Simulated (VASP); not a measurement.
A run of VASP 6.6.1:

File INCAR:

```
SYSTEM = HfO2
PREC = Accurate
ENCUT = 520
EDIFF = 1E-6
ISMEAR = 0
SIGMA = 0.05
LREAL = .FALSE.
LASPH = .TRUE.
NELM = 100
ALGO = Normal
ISIF = 2
LWAVE = .FALSE.
LCHARG = .TRUE.
GGA = PE
LELF = .TRUE.
LVHAR = .TRUE.
NBANDS = 56
```

File KPOINTS:

```
Automatic mesh
0
G
  6 6 2
  0 0 0
```

The input POSCAR:

```
HfO2
1.0
   -3.6043047991      0.0000000000      0.0000000000
    0.0000000000     -3.6043047991      0.0000000000
    0.0000000000      0.0000000000     12.5279346079
Hf O
4 8
Direct
    0.5000000000      0.5000000000      0.1694999596
    0.5000000000      0.5000000000      0.5896783425
    1.0000000000      1.0000000000      0.3795891511
    1.0000000000      1.0000000000      0.7997675339
    0.0000000000      0.5000000000      0.2507003116
    0.0000000000      0.5000000000      0.6708786945
    0.5000000000      0.0000000000      0.2983887991
    0.5000000000      0.0000000000      0.7185671819
    0.5000000000      0.0000000000      0.0882996076
    0.5000000000      0.0000000000      0.5084779905
    0.0000000000      0.5000000000      0.0406111202
    0.0000000000      0.5000000000      0.4607895031
```

Potentials or basis: VASP PAW PBE potentials, release 64 (Hf_pv, O).

Command:

```bash
$ cat potpaw_PBE.64/Hf_pv/POTCAR potpaw_PBE.64/O/POTCAR > POTCAR
$ mpirun -np 1 vasp_std > vasp.out
```

Hardware: 1 thread of Intel(R) Xeon(R) Platinum 8488C (Sapphire Rapids) (shared host).

Question: Estimate the wall time of this run.

Answer: It took 7.2 min on 1 thread of Intel(R) Xeon(R) Platinum 8488C (Sapphire Rapids), on a shared host, peak memory 0.38 GiB. Counts: scf iterations 23, k points 32.
